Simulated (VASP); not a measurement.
# P (Pm-3m) in VASP: notebook

P is run at these levels: LDA; tasks: relaxation of cell and atoms, single point.

Everything below comes from runs of VASP 6.6.1. Logs are shortened: lines on timing, memory, paths and dates and some standing lists are left out, and cuts for length are marked.

### 1 The cell of the first run

Symmetry: Pm-3m, No. 221, cubic system. The conventional cell has a = 2.322 Å, b = 2.322 Å, c = 2.322 Å, α = 90.00°, β = 90.00°, γ = 90.00°. Within 3.1 Å of P (site symmetry m-3m) lie 6 P at 2.32 Å.

This isn't the form of P at room conditions, which is orthorhombic.

### 2 Relaxation of cell and atoms, LDA, target pressure 25 GPa, at which the enthalpy is minimised

Contents of INCAR:

```
SYSTEM = P
  PREC = Accurate
  ENCUT = 500
  EDIFF = 1E-7
  ISMEAR = 0
  SIGMA = 0.1
  LREAL = .False.
  LASPH = .True.
  NELM = 120
  ALGO = Normal
  ISIF = 3
  LWAVE = .False.
  LCHARG = .False.
  IBRION = 2
  NSW = 70
  EDIFFG = -0.004
  PSTRESS = 250.0
  GGA_COMPAT = .False.
  NELMIN = 4
```

Contents of KPOINTS:

```
regular mesh
0
Gamma
  18 18 18
  0 0 0
```

Contents of POSCAR:

```
P
1.0
    2.3220943683      0.0000000000      0.0000000000
    0.0000000000      2.3220943683      0.0000000000
    0.0000000000      0.0000000000      2.3220943683
P
1
Direct
    0.0000000000      0.0000000000      0.0000000000
```

Potentials or basis: VASP PAW LDA potentials, release 64 (P).

The run is started by

```
> cat potpaw_LDA.64/P/POTCAR > POTCAR
> mpirun -np 1 vasp_std > vasp.out
```

OUTCAR:

```text
SYSTEM = P
   PREC = Accurate
   ENCUT = 500
   EDIFF = 1E-7
   ISMEAR = 0
   LREAL = .False.
   LASPH = .True.
   NELM = 120
   ISIF = 3
   IBRION = 2
   NSW = 70
   EDIFFG = -0.004
   PSTRESS = 250.0
   NELMIN = 4

 ion  position               nearest neighbor table
   1  0.000  0.000  0.000-

  LATTYP: Found a simple cubic cell.
 ALAT       =     2.3220943683

  Lattice vectors:

 A1 = (   2.3220943683,   0.0000000000,   0.0000000000)
 A2 = (   0.0000000000,   2.3220943683,   0.0000000000)
 A3 = (   0.0000000000,   0.0000000000,   2.3220943683)

Analysis of symmetry for initial positions (statically):
=====================================================================
 Subroutine PRICEL returns:
 Original cell was already a primitive cell.

 Routine SETGRP: Setting up the symmetry group for a
 simple cubic supercell.

 Subroutine GETGRP returns: Found 48 space group operations
 (whereof 48 operations were pure point group operations)
 out of a pool of 48 trial point group operations.

The static configuration has the point symmetry O_h .

Analysis of symmetry for dynamics (positions and initial velocities):
=====================================================================
 Subroutine PRICEL returns:
 Original cell was already a primitive cell.

 Routine SETGRP: Setting up the symmetry group for a
 simple cubic supercell.

 Subroutine GETGRP returns: Found 48 space group operations
 (whereof 48 operations were pure point group operations)
 out of a pool of 48 trial point group operations.

The dynamic configuration has the point symmetry O_h .

 Subroutine INISYM returns: Found 48 space group operations
 (whereof 48 operations are pure point group operations),
 and found     1 'primitive' translations

----------------------------------------------------------------------------------------

                                     Primitive cell

  volume of cell :      12.5210

  direct lattice vectors                    reciprocal lattice vectors
     2.322094368  0.000000000  0.000000000     0.430645720  0.000000000  0.000000000
     0.000000000  2.322094368  0.000000000     0.000000000  0.430645720  0.000000000
     0.000000000  0.000000000  2.322094368     0.000000000  0.000000000  0.430645720

  length of vectors
     2.322094368  2.322094368  2.322094368     0.430645720  0.430645720  0.430645720

  position of ions in fractional coordinates (direct lattice)
     0.000000000  0.000000000  0.000000000

  ion indices of the primitive-cell ions
   primitive index   ion index
                 1           1

----------------------------------------------------------------------------------------

 KPOINTS: regular mesh

Automatic generation of k-mesh.
 Grid dimensions read from file:
 generate k-points for:   18   18   18

 Generating k-lattice:

  Cartesian coordinates                     Fractional coordinates (reciprocal lattice)
     0.023924762  0.000000000  0.000000000     0.055555556  0.000000000  0.000000000
     0.000000000  0.023924762  0.000000000     0.000000000  0.055555556  0.000000000
     0.000000000  0.000000000  0.023924762     0.000000000  0.000000000  0.055555556

  Length of vectors
     0.023924762  0.023924762  0.023924762

  Shift w.r.t. Gamma in fractional coordinates (k-lattice)
     0.000000000  0.000000000  0.000000000

 Subroutine IBZKPT returns following result:
 ===========================================

 Found    220 irreducible k-points:

 Following reciprocal coordinates:
            Coordinates               Weight
  0.000000  0.000000  0.000000      1.000000
  0.055556  0.000000  0.000000      6.000000
  0.111111  0.000000  0.000000      6.000000
  0.166667  0.000000  0.000000      6.000000
  0.222222  0.000000  0.000000      6.000000
  0.277778  0.000000  0.000000      6.000000
[... 16 lines left out ...]
  0.277778  0.111111  0.000000     24.000000
  0.333333  0.111111  0.000000     24.000000
 [... further k-points ...]
   k-points           NKPTS =    220   k-points in BZ     NKDIM =    220   number of bands    NBANDS=      6
   number of dos      NEDOS =    301   number of ions     NIONS =      1
   total plane-waves  NPLWV =   5832
   dimension x,y,z NGX =    18 NGY =   18 NGZ =   18
   dimension x,y,z NGXF=    36 NGYF=   36 NGZF=   36
   ions per type =               1
   NGX,Y,Z   is equivalent  to a cutoff of  12.89, 12.89, 12.89 a.u.
   NGXF,Y,Z  is equivalent  to a cutoff of  25.77, 25.77, 25.77 a.u.
 SYSTEM =  P
   PREC   = accura    normal or accurate (medium, high low for compatibility)
   ISTART =      0    job   : 0-new  1-cont  2-samecut
   ICHARG =      2    charge: 1-file 2-atom 10-const
   ISPIN  =      1    spin polarized calculation?
   LNONCOLLINEAR =      F non collinear calculations
   LSORBIT =      F    spin-orbit coupling
   LASPH  =      T    aspherical Exc in radial PAW
   ENCUT  =  500.0 eV  36.75 Ry    6.06 a.u.   4.23  4.23  4.23*2*pi/ulx,y,z
   NELM   =    120;   NELMIN=  4; NELMDL= -5     # of ELM steps
   EDIFF  = 0.1E-06   stopping-criterion for ELM
   LREAL  =      F    real-space projection
   EDIFFG = -.4E-02   stopping-criterion for IOM
   NSW    =     70    number of steps for IOM
   IBRION =      2    ionic relax: 0-MD 1-quasi-New 2-CG
   NFREE  =      1    steps in history (QN), initial steepest desc. (CG)
   ISIF   =      3    stress and relaxation
   ISYM   =      2    0-nonsym 1-usesym 2-fastsym
   POTIM  = 0.5000    time-step for ionic-motion
   TEBEG  =    0.0;   TEEND  =   0.0 temperature during run
   PSTRESS=  250.0 pullay stress
   NELECT =       5.0000    total number of electrons
   NUPDOWN=      -1.0000    fix difference up-down
   EMIN   =  10.00;   EMAX   =-10.00  energy-range for DOS
   EFERMI =   0.00;   METHOD = LEGACY
   ISMEAR =     0;   SIGMA  =   0.10  broadening in eV -4-tet -1-fermi 0-gaus
   EFERMI_NEDOS =   21; number of points for ismear=-14 and -15
   IALGO  =     38    algorithm
   IMIX   =      4    mixing-type and parameters
     AMIX     =   0.40;   BMIX     =  1.00
     AMIX_MAG =   1.60;   BMIX_MAG =  1.00
  volume/ion in A,a.u.               =      12.52        84.50
  Fermi-wavevector in a.u.,A,eV,Ry     =   1.205549  2.278158 19.774014  1.453349
  Thomas-Fermi vector in A             =   2.341242
   LORBIT       =      0    0 simple, 1 ext, 2 COOP (PROOUT), +10 PAW based schemes
   GGA     = CA    functional components
   LHFCALC =     F    Hartree Fock is set to
   AEXX    =    0.0000 exact exchange contribution
   IVDW    =     0    specifies the selected vdW correction
   LEPSILON=     F    determine dielectric tensor
   LRPA    =     F    only Hartree local field effects (RPA)
 conjugate gradient relaxation of ions
 non-spin polarized calculation
 Gauss-broadening in eV      SIGMA  =   0.10
  energy-cutoff  :      500.00
  volume of cell :       12.52
 maximum number of plane-waves:       328
 NGX is ok and might be reduce to    18

--------------------------------------- Ionic step        1  -------------------------------------------

 number of electron       5.0000001 magnetization

 Free energy of the ion-electron system (eV)
  ---------------------------------------------------
  ext. energy  EPLUGINS =         0.00000000
  ---------------------------------------------------
  free energy    TOTEN  =        -5.96673383 eV

  energy without entropy =       -5.96523603  energy(sigma->0) =       -5.96598493

------------------------ aborting loop because EDIFF is reached ----------------------------------------

  FORCE on cell =-STRESS in cart. coord.  units (eV):
  Direction    XX          YY          ZZ          XY          YZ          ZX
  --------------------------------------------------------------------------------------
  -------------------------------------------------------------------------------------
  Total        1.4412172      1.4412172      1.4412172      0.0000000      0.0000000     -0.0000000
  in kB      184.4167801    184.4167801    184.4167801      0.0000000      0.0000000     -0.0000000
  external PRESSURE =     -65.5832199 kB  Pullay stress =     250.0000000 kB
[... 96 lines left out ...]
  enthalpy is  TOTEN    =        -4.0208333266 eV   P V=        1.8965158321

--------------------------------------- Ionic step        4  -------------------------------------------

 number of electron       4.9999999 magnetization

 Free energy of the ion-electron system (eV)
  ---------------------------------------------------
  ext. energy  EPLUGINS =         0.00000000
  ---------------------------------------------------
  free energy    TOTEN  =        -5.91621512 eV

  energy without entropy =       -5.91475044  energy(sigma->0) =       -5.91548278

 E-fermi :  12.2893     XC(G=0): -12.1803

 val. band max:       12.2515448898   @ k =   0.5000   0.2778   0.0556
 cond. band min:      12.3079936305   @ k =   0.4444   0.2778   0.1667
 fundamental gap:      0.0564487407
 Fermi energy:        12.2893108869

 k-point     1 :       0.0000    0.0000    0.0000
  band No.  band energies     occupation
      1      -6.0561      2.00000
      2      18.3860      0.00000
      3      18.3860      0.00000
      4      18.3860      0.00000
      5      18.9457      0.00000
      6      18.9457      0.00000

 k-point     2 :       0.0556    0.0000    0.0000
  band No.  band energies     occupation
      1      -5.9750      2.00000
      2      16.3627      0.00000
      3      18.4514      0.00000
      4      18.4514      0.00000
      5      19.0104      0.00000
      6      20.8773      0.00000
[... 190 lines left out ...]
 k-point    24 :       0.3333    0.1111    0.0000
  band No.  band energies     occupation
      1      -2.8877      2.00000
      2       6.1309      2.00000
      3      16.6147      0.00000
      4      20.8377      0.00000
      5      23.6291      0.00000
      6      26.8154      0.00000

 [... further k-points ...]

------------------------ aborting loop because EDIFF is reached ----------------------------------------

  FORCE on cell =-STRESS in cart. coord.  units (eV):
  Direction    XX          YY          ZZ          XY          YZ          ZX
  --------------------------------------------------------------------------------------
  -------------------------------------------------------------------------------------
  Total        1.8951712      1.8951712      1.8951712      0.0000000     -0.0000000      0.0000000
  in kB      249.9726573    249.9726573    249.9726573      0.0000000     -0.0000000      0.0000000
  external PRESSURE =      -0.0273427 kB  Pullay stress =     250.0000000 kB
[... 16 lines left out ...]
  FREE ENERGIE OF THE ION-ELECTRON SYSTEM (eV)
  ---------------------------------------------------
  free  energy   TOTEN  =        -5.9162151213 eV

  energy  without entropy=       -5.9147504386  energy(sigma->0) =       -5.91548278

  enthalpy is  TOTEN    =        -4.0208365965 eV   P V=        1.8953785248

 reached required accuracy - stopping structural energy minimisation
```

It took 24 s on 1 thread of Intel Xeon 8481C, shared host; peak memory 0.12 GiB.

Results:

```
Free energy                                                : -5.9162 eV
Relaxed volume                                             : 12.15 Å³/atom
Relaxed cell                                               : a = 2.299 Å, b = 2.299 Å, c = 2.299 Å, α = 90.00°, β = 90.00°, γ = 90.00°
Space group after relaxing (to 0.1 Å)                      : Pm-3m (No. 221)
Energy change on relaxing (the run minimises the enthalpy) : +50.5 meV/atom
Ionic steps                                                : 4
Pressure after relaxing                                    : 25.0 GPa
Band gap on the k mesh                                     : zero (an odd number of electrons rules out a gap without spin polarisation)
```

Step by step:
| step | energy change (eV) | largest force (eV/Å) | pressure (GPa) | volume (Å³) |
| --- | --- | --- | --- | --- |
| 1 | 0.0000 | 0.0000 | 18.44 | 12.52 |
| 2 | 0.1514 | 0.0000 | 35.97 | 11.62 |
| 3 | 0.0494 | 0.0000 | 24.86 | 12.15 |
| 4 | 0.0505 | 0.0000 | 25.00 | 12.15 |

Final structure:
```cif
data_structure
_symmetry_space_group_name_H-M 'P 1'
_symmetry_Int_Tables_number 1
_cell_length_a 2.2987
_cell_length_b 2.2987
_cell_length_c 2.2987
_cell_angle_alpha 90.000
_cell_angle_beta 90.000
_cell_angle_gamma 90.000
_cell_volume 12.15
loop_
_atom_site_label
_atom_site_type_symbol
_atom_site_fract_x
_atom_site_fract_y
_atom_site_fract_z
_atom_site_occupancy
P1 P 0.00000 0.00000 0.00000 1
```

Caveat: the cell is relaxed towards a set pressure, so the run minimises the enthalpy, not the energy; an odd number of electrons without spin polarisation forces a metal; a magnetic or distorted state may lie lower.

### 3 Single point, LDA

This run uses another cell than the first one, of 12.17 Å³/atom.

Contents of INCAR:

```
SYSTEM = P
PREC = Accurate
ENCUT = 500
EDIFF = 1E-6
ISMEAR = 0
SIGMA = 0.1
LREAL = .FALSE.
LASPH = .TRUE.
NELM = 120
ALGO = Normal
ISIF = 2
LWAVE = .FALSE.
LCHARG = .TRUE.
GGA = CA
LELF = .TRUE.
LVHAR = .TRUE.
NBANDS = 8
GGA_COMPAT = .FALSE.
```

Contents of KPOINTS:

```
regular mesh
0
G
  18 18 18
  0 0 0
```

Contents of POSCAR:

```
P
1.0
    2.2999027505      0.0000000000      0.0000000000
    0.0000000000      2.2999027505      0.0000000000
    0.0000000000      0.0000000000      2.2999027505
P
1
Direct
    0.0000000000      0.0000000000      0.0000000000
```

Potentials or basis: VASP PAW LDA potentials, release 64 (P).

The run is started by

```
> cat potpaw_LDA.64/P/POTCAR > POTCAR
> mpirun -np 1 vasp_std > vasp.out
```

OUTCAR:

```text
SYSTEM = P
   PREC = Accurate
   ENCUT = 500
   EDIFF = 1E-6
   ISMEAR = 0
   LREAL = .FALSE.
   LASPH = .TRUE.
   NELM = 120
   ISIF = 2
   GGA = CA

 ion  position               nearest neighbor table
   1  0.000  0.000  0.000-

  LATTYP: Found a simple cubic cell.
 ALAT       =     2.2999027505

  Lattice vectors:

 A1 = (   2.2999027505,   0.0000000000,   0.0000000000)
 A2 = (   0.0000000000,   2.2999027505,   0.0000000000)
 A3 = (   0.0000000000,   0.0000000000,   2.2999027505)

Analysis of symmetry for initial positions (statically):
=====================================================================
 Subroutine PRICEL returns:
 Original cell was already a primitive cell.

 Routine SETGRP: Setting up the symmetry group for a
 simple cubic supercell.

 Subroutine GETGRP returns: Found 48 space group operations
 (whereof 48 operations were pure point group operations)
 out of a pool of 48 trial point group operations.

The static configuration has the point symmetry O_h .

[... 160 lines left out ...]

 val. band max:       12.2236912852   @ k =   0.5000   0.2778   0.0556
 cond. band min:      12.2811331766   @ k =   0.4444   0.2778   0.1667
 fundamental gap:      0.0574418914
 Fermi energy:        12.2634800922

 k-point     1 :       0.0000    0.0000    0.0000
  band No.  band energies     occupation
      1      -6.0639      2.00000
      2      18.3506      0.00000
      3      18.3506      0.00000
      4      18.3506      0.00000
      5      18.9227      0.00000
      6      18.9227      0.00000
      7      28.7167      0.00000
      8      39.2317      0.00000
[... 243 lines left out ...]
 k-point    24 :       0.3333    0.1111    0.0000
  band No.  band energies     occupation
      1      -2.8995      2.00000
      2       6.1133      2.00000
      3      16.5852      0.00000
      4      20.7982      0.00000
      5      23.5972      0.00000
      6      26.7782      0.00000
      7      30.2495      0.00000
      8      30.4101      0.00000

 [... further k-points ...]

------------------------ aborting loop because EDIFF is reached ----------------------------------------

  FORCE on cell =-STRESS in cart. coord.  units (eV):
  Direction    XX          YY          ZZ          XY          YZ          ZX
  --------------------------------------------------------------------------------------
  -------------------------------------------------------------------------------------
  Total        1.8749753      1.8749753      1.8749753     -0.0000000      0.0000000      0.0000000
  in kB      246.9321896    246.9321896    246.9321896     -0.0000000      0.0000000      0.0000000
  external PRESSURE =     246.9321896 kB  Pullay stress =       0.0000000 kB

 VOLUME and BASIS-vectors are now :
 -----------------------------------------------------------------------------
  energy-cutoff  :      500.00
  volume of cell :       12.17
      direct lattice vectors                 reciprocal lattice vectors
     2.299902750  0.000000000  0.000000000     0.434800993  0.000000000  0.000000000
     0.000000000  2.299902750  0.000000000     0.000000000  0.434800993  0.000000000
     0.000000000  0.000000000  2.299902750     0.000000000  0.000000000  0.434800993

 POSITION                                       TOTAL-FORCE (eV/Angst)
 -----------------------------------------------------------------------------------
      0.00000      0.00000      0.00000         0.000000      0.000000      0.000000
 -----------------------------------------------------------------------------------
    total drift:                               -0.000000      0.000000      0.000000

  FREE ENERGIE OF THE ION-ELECTRON SYSTEM (eV)
  ---------------------------------------------------
  free  energy   TOTEN  =        -5.9189514709 eV

  energy  without entropy=       -5.9174806396  energy(sigma->0) =       -5.91821606
```

OSZICAR:

```text
N       E                     dE             d eps       ncg     rms          rms(c)
DAV:   1    -0.415607494399E+00   -0.41561E+00   -0.21832E+03  3808   0.443E+02
DAV:   2    -0.590428259619E+01   -0.54887E+01   -0.52487E+01  5096   0.495E+01
DAV:   3    -0.594940058274E+01   -0.45118E-01   -0.45079E-01  3936   0.490E+00
DAV:   4    -0.594945709528E+01   -0.56513E-04   -0.56512E-04  5552   0.182E-01
DAV:   5    -0.594945713828E+01   -0.43003E-07   -0.42320E-07  4000   0.262E-03    0.651E+00
DAV:   6    -0.592965480688E+01    0.19802E-01   -0.48441E-03  3920   0.376E-01    0.389E+00
DAV:   7    -0.591898190732E+01    0.10673E-01   -0.89320E-03  3880   0.534E-01    0.756E-02
DAV:   8    -0.591895128222E+01    0.30625E-04   -0.11373E-04  4240   0.799E-02    0.261E-02
DAV:   9    -0.591895147091E+01   -0.18869E-06   -0.80031E-06  4704   0.173E-02
   1 F= -.59189515E+01 E0= -.59182161E+01  d E =-.147083E-02
```

Run time: 8.6 s. Hardware: 1 thread of Intel Xeon (Emerald Rapids), shared host; peak memory 0.12 GiB.

What came out:

```yaml
Free_energy: -5.9190 eV
Pressure: 24.7 GPa
Band_gap_on_the_k_mesh: zero (an odd number of electrons rules out a gap without spin polarisation)
```

Levels at points of the mesh, in eV from the Fermi level:
| k point | band 1 | band 2 | band 3 | band 4 | band 5 | band 6 | band 7 |
| --- | --- | --- | --- | --- | --- | --- | --- |
| (0.00, 0.00, 0.00) | -18.33 | 6.09 | 6.09 | 6.09 | 6.66 | 6.66 | 16.45 |
| (0.50, 0.00, 0.00) | -13.02 | -10.22 | 9.64 | 9.70 | 9.70 | 15.22 | 15.22 |
| (0.50, 0.50, 0.00) | -7.15 | -6.08 | -6.08 | -0.15 | 13.11 | 18.20 | 18.20 |
| (0.50, 0.50, 0.50) | -2.27 | -2.27 | -2.27 | 0.69 | 4.12 | 4.12 | 4.12 |

Caveat: the cell stands under pressure; an odd number of electrons without spin polarisation forces a metal; a magnetic or distorted state may lie lower.

[end of part 1 of 2]

The gap in the log of VASP goes by the Fermi energy; the results here count the filled bands.